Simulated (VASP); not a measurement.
# Sn2As in VASP: notebook, part 2 of 2

VASP 6.6.1. The steps go on from the part before.

### Step 3. Single point, PBE

This run uses another cell than the first one.

Contents of INCAR:

```
SYSTEM = Sn2As
ALGO = Normal
DIPOL = 0.5 0.5 0.500
EDIFF = 1E-6
ENCUT = 400
GGA = PE
GGA_COMPAT = .False.
IDIPOL = 3
ISIF = 2
ISMEAR = 0
LASPH = .True.
LCHARG = .False.
LDIPOL = .True.
LREAL = .False.
LWAVE = .False.
NBANDS = 24
NELM = 120
NELMDL = -8
PREC = Accurate
SIGMA = 0.1
```

Contents of KPOINTS:

```
k-points
0
Gamma
  6 6 1
  0 0 0
```

Contents of POSCAR:

```
Sn2As
1.0
    3.4174995300      0.0000000000      0.0000000000
   -1.7087502400      2.9596412700      0.0000000000
    0.0000000000      0.0000000000     17.0000000000
Sn As
2 1
Direct
    0.3333333300      0.6666666700      0.4309568800
    0.6666666700      0.3333333300      0.5690431200
    0.0000000000      0.0000000000      0.5000000000
```

Potentials or basis: VASP PAW PBE potentials, release 64 (Sn_d, As).

Started as:

```
> cat potpaw_PBE.64/Sn_d/POTCAR potpaw_PBE.64/As/POTCAR > POTCAR
> mpirun -np 1 vasp_std > vasp.out
```

OUTCAR:

```text
SYSTEM = Sn2As
   EDIFF = 1E-6
   ENCUT = 400
   GGA = PE
   ISIF = 2
   ISMEAR = 0
   LASPH = .True.
   LREAL = .False.
   NELM = 120
   NELMDL = -8
   PREC = Accurate

 ion  position               nearest neighbor table
   1  0.333  0.667  0.431-   3 2.30   3 2.30   3 2.30   2 3.07   2 3.07   2 3.07
   2  0.667  0.333  0.569-   3 2.30   3 2.30   3 2.30   1 3.07   1 3.07   1 3.07
   3  0.000  0.000  0.500-   2 2.30   1 2.30   2 2.30   1 2.30   1 2.30   2 2.30

  LATTYP: Found a hexagonal cell.
 ALAT       =     3.4174995300
 C/A-ratio  =     4.9743971728

  Lattice vectors:

 A1 = (   3.4174995300,   0.0000000000,   0.0000000000)
 A2 = (  -1.7087502400,   2.9596412700,   0.0000000000)
 A3 = (   0.0000000000,   0.0000000000,  17.0000000000)

Analysis of symmetry for initial positions (statically):
=====================================================================
 Subroutine PRICEL returns:
 Original cell was already a primitive cell.

 Routine SETGRP: Setting up the symmetry group for a
 hexagonal supercell.

 Subroutine GETGRP returns: Found 12 space group operations
 (whereof 12 operations were pure point group operations)
 out of a pool of 24 trial point group operations.

The static configuration has the point symmetry D_3d.

Analysis of symmetry for dynamics (positions and initial velocities):
=====================================================================
 Subroutine PRICEL returns:
 Original cell was already a primitive cell.

 Routine SETGRP: Setting up the symmetry group for a
 hexagonal supercell.

 Subroutine GETGRP returns: Found 12 space group operations
 (whereof 12 operations were pure point group operations)
 out of a pool of 24 trial point group operations.

The dynamic configuration has the point symmetry D_3d.

 Subroutine INISYM returns: Found 12 space group operations
 (whereof 12 operations are pure point group operations),
 and found     1 'primitive' translations

----------------------------------------------------------------------------------------

                                     Primitive cell

  volume of cell :     171.9477

  direct lattice vectors                    reciprocal lattice vectors
     3.417499530  0.000000000  0.000000000     0.292611598  0.168939440  0.000000000
    -1.708750240  2.959641270  0.000000000     0.000000000  0.337878786  0.000000000
     0.000000000  0.000000000 17.000000000     0.000000000  0.000000000  0.058823529

  length of vectors
     3.417499530  3.417499646 17.000000000     0.337878798  0.337878786  0.058823529

  position of ions in fractional coordinates (direct lattice)
     0.333333330  0.666666670  0.430956880
     0.666666670  0.333333330  0.569043120
     0.000000000  0.000000000  0.500000000

  ion indices of the primitive-cell ions
   primitive index   ion index
                 1           1
                 2           2
                 3           3

----------------------------------------------------------------------------------------

 KPOINTS: k-points

Automatic generation of k-mesh.
 Grid dimensions read from file:
 generate k-points for:    6    6    1

 Generating k-lattice:

  Cartesian coordinates                     Fractional coordinates (reciprocal lattice)
     0.048768600  0.028156573  0.000000000     0.166666667  0.000000000  0.000000000
     0.000000000  0.056313131  0.000000000     0.000000000  0.166666667  0.000000000
     0.000000000  0.000000000  0.058823529     0.000000000  0.000000000  1.000000000

  Length of vectors
     0.056313133  0.056313131  0.058823529

  Shift w.r.t. Gamma in fractional coordinates (k-lattice)
     0.000000000  0.000000000  0.000000000

 Subroutine IBZKPT returns following result:
 ===========================================

 Found      7 irreducible k-points:

 Following reciprocal coordinates:
            Coordinates               Weight
  0.000000  0.000000  0.000000      1.000000
  0.166667  0.000000  0.000000      6.000000
  0.333333 -0.000000  0.000000      6.000000
  0.500000 -0.000000  0.000000      3.000000
  0.166667  0.166667  0.000000      6.000000
  0.333333  0.166667  0.000000     12.000000
  0.333333  0.333333  0.000000      2.000000
   k-points           NKPTS =      7   k-points in BZ     NKDIM =      7   number of bands    NBANDS=     24
   number of dos      NEDOS =    301   number of ions     NIONS =      3
   total plane-waves  NPLWV =  64512
   dimension x,y,z NGX =    24 NGY =   24 NGZ =  112
   dimension x,y,z NGXF=    48 NGYF=   48 NGZF=  224
   ions per type =               2   1
   NGX,Y,Z   is equivalent  to a cutoff of  11.67, 11.67, 10.95 a.u.
   NGXF,Y,Z  is equivalent  to a cutoff of  23.35, 23.35, 21.91 a.u.
 SYSTEM =  Sn2As
   PREC   = accura    normal or accurate (medium, high low for compatibility)
   ISTART =      0    job   : 0-new  1-cont  2-samecut
   ICHARG =      2    charge: 1-file 2-atom 10-const
   ISPIN  =      1    spin polarized calculation?
   LNONCOLLINEAR =      F non collinear calculations
   LSORBIT =      F    spin-orbit coupling
   LASPH  =      T    aspherical Exc in radial PAW
   ENCUT  =  400.0 eV  29.40 Ry    5.42 a.u.   5.57  5.57 27.72*2*pi/ulx,y,z
   NELM   =    120;   NELMIN=  2; NELMDL= -8     # of ELM steps
   EDIFF  = 0.1E-05   stopping-criterion for ELM
   LREAL  =      F    real-space projection
   EDIFFG = 0.1E-04   stopping-criterion for IOM
   NSW    =      0    number of steps for IOM
   IBRION =     -1    ionic relax: 0-MD 1-quasi-New 2-CG
   NFREE  =      0    steps in history (QN), initial steepest desc. (CG)
   ISIF   =      2    stress and relaxation
   ISYM   =      2    0-nonsym 1-usesym 2-fastsym
   POTIM  = 0.5000    time-step for ionic-motion
   TEBEG  =    0.0;   TEEND  =   0.0 temperature during run
   PSTRESS=    0.0 pullay stress
   NELECT =      33.0000    total number of electrons
   NUPDOWN=      -1.0000    fix difference up-down
   EMIN   =  10.00;   EMAX   =-10.00  energy-range for DOS
   EFERMI =   0.00;   METHOD = LEGACY
   ISMEAR =     0;   SIGMA  =   0.10  broadening in eV -4-tet -1-fermi 0-gaus
   EFERMI_NEDOS =   21; number of points for ismear=-14 and -15
   IALGO  =     38    algorithm
   IMIX   =      4    mixing-type and parameters
     AMIX     =   0.40;   BMIX     =  1.00
     AMIX_MAG =   1.60;   BMIX_MAG =  1.00
  volume/ion in A,a.u.               =      57.32       386.79
  Fermi-wavevector in a.u.,A,eV,Ry     =   0.944309  1.784485 12.132572  0.891719
  Thomas-Fermi vector in A             =   2.072101
   LORBIT       =      0    0 simple, 1 ext, 2 COOP (PROOUT), +10 PAW based schemes
   GGA     = PE    functional components
   LHFCALC =     F    Hartree Fock is set to
   AEXX    =    0.0000 exact exchange contribution
   IVDW    =     0    specifies the selected vdW correction
   LEPSILON=     F    determine dielectric tensor
   LRPA    =     F    only Hartree local field effects (RPA)
 non-spin polarized calculation
 Gauss-broadening in eV      SIGMA  =   0.10
  energy-cutoff  :      400.00
  volume of cell :      171.95
 maximum number of plane-waves:      3163
 NGX is ok and might be reduce to    24
   NGX = 11   NGY = 11   NGZ = 55

 number of electron      32.9999976 magnetization

 dipolmoment           0.000000      0.000000     -0.000000 electrons x Angstroem

 Free energy of the ion-electron system (eV)
  ---------------------------------------------------
  ext. energy  EPLUGINS =         0.00000000
  ---------------------------------------------------
  free energy    TOTEN  =        -3.18997268 eV

  energy without entropy =       -3.16178679  energy(sigma->0) =       -3.17587973

 E-fermi :   0.6327     XC(G=0):  -4.5179

 val. band max:        0.6272173613   @ k =   0.1667   0.0000   0.0000
 cond. band min:       0.6354222480   @ k =   0.3333   0.1667   0.0000
 fundamental gap:      0.0082048868
 Fermi energy:         0.6327009832

 k-point     1 :       0.0000    0.0000    0.0000
  band No.  band energies     occupation
      1     -21.8956      2.00000
      2     -21.8956      2.00000
      3     -21.7310      2.00000
      4     -21.7310      2.00000
      5     -21.7156      2.00000
      6     -21.6760      2.00000
[... 178 lines left out ...]
     23       7.8931      0.00000
     24       7.8931      0.00000

------------------------ aborting loop because EDIFF is reached ----------------------------------------

 vacuum level on the upper side and lower side of the slab       (xc-potential included)        -0.128        -0.128

  FORCE on cell =-STRESS in cart. coord.  units (eV):
  Direction    XX          YY          ZZ          XY          YZ          ZX
  --------------------------------------------------------------------------------------
  -------------------------------------------------------------------------------------
  Total       34.4997701     34.4997668     27.5842617     -0.0000055     -0.0000000     -0.0000000
  in kB      321.4625043    321.4624738    257.0250711     -0.0000516     -0.0000000     -0.0000000
  external PRESSURE =     299.9833497 kB  Pullay stress =       0.0000000 kB

 VOLUME and BASIS-vectors are now :
 -----------------------------------------------------------------------------
  energy-cutoff  :      400.00
  volume of cell :      171.95
      direct lattice vectors                 reciprocal lattice vectors
     3.417499530  0.000000000  0.000000000     0.292611598  0.168939440  0.000000000
    -1.708750240  2.959641270  0.000000000     0.000000000  0.337878786  0.000000000
     0.000000000  0.000000000 17.000000000     0.000000000  0.000000000  0.058823529

 POSITION                                       TOTAL-FORCE (eV/Angst)
 -----------------------------------------------------------------------------------
     -0.00000      1.97309      7.32627         0.000000     -0.000000    -11.764349
      1.70875      0.98655      9.67373        -0.000000      0.000000     11.764349
      0.00000      0.00000      8.50000         0.000000      0.000000      0.000000
 -----------------------------------------------------------------------------------
    total drift:                                0.000000     -0.000000     -0.000000

  FREE ENERGIE OF THE ION-ELECTRON SYSTEM (eV)
  ---------------------------------------------------
  free  energy   TOTEN  =        -3.1899726788 eV

  energy  without entropy=       -3.1617867861  energy(sigma->0) =       -3.17587973

 vacuum level on the upper side and lower side of the slab         5.116         5.116
```

OSZICAR:

```text
N       E                     dE             d eps       ncg     rms          rms(c)
DAV:   1     0.262980454422E+03    0.26298E+03   -0.14701E+04   376   0.118E+03
DAV:   2     0.210457034952E+02   -0.24193E+03   -0.23412E+03   392   0.323E+02
DAV:   3    -0.283325226576E+01   -0.23879E+02   -0.23652E+02   392   0.127E+02
[... 16 lines left out ...]
DAV:  20    -0.318993642363E+01   -0.35416E-04   -0.19779E-06   288   0.858E-03    0.159E-03
DAV:  21    -0.318996858776E+01   -0.32164E-04   -0.15362E-06   264   0.110E-02    0.190E-03
DAV:  22    -0.318997016760E+01   -0.15798E-05   -0.10216E-07   248   0.457E-03    0.748E-04
DAV:  23    -0.318997236278E+01   -0.21952E-05   -0.29326E-07   256   0.270E-03    0.502E-04
DAV:  24    -0.318997267885E+01   -0.31606E-06   -0.54928E-08   240   0.238E-03
   1 F= -.31899727E+01 E0= -.31758797E+01  d E =-.281859E-01
```

stdout:

```text
POSCAR found type information on POSCAR SnAs
 POSCAR found :  2 types and       3 ions
 scaLAPACK will be used
 LDA part: xc-table for (Slater+PW92), standard interpolation
 POSCAR, INCAR and KPOINTS ok, starting setup
 FFT: planning ... GRIDC
 FFT: planning ... GRID_SOFT
 FFT: planning ... GRID
 WAVECAR not read
 entering main loop
```

Run time: 40 s. Hardware: 1 thread of Intel Xeon 8481C, shared host; peak memory 0.24 GiB.

What came out:

```yaml
Free_energy: -3.1900 eV
Largest_force: 11.764 eV/Å
Band_gap_on_the_k_mesh: zero (an odd number of electrons rules out a gap without spin polarisation)
```

Forces on the atoms (eV/Å):
```
Sn    0.000   0.000 -11.764
Sn    0.000   0.000  11.764
As    0.000   0.000   0.000
```

Levels at points of the mesh, in eV from the Fermi level:
| k point | band 14 | band 15 | band 16 | band 17 | band 18 | band 19 |
| --- | --- | --- | --- | --- | --- | --- |
| (0.00, 0.00, 0.00) | -2.52 | -2.52 | -0.35 | 1.24 | 1.73 | 1.73 |
| (0.50, 0.00, 0.00) | -5.58 | -5.35 | -1.12 | -0.77 | 0.90 | 2.48 |

Caveat: spin-orbit coupling is left out, which moves the levels of the heavy elements.

The gap in the log of VASP goes by the Fermi energy; the results here count the filled bands.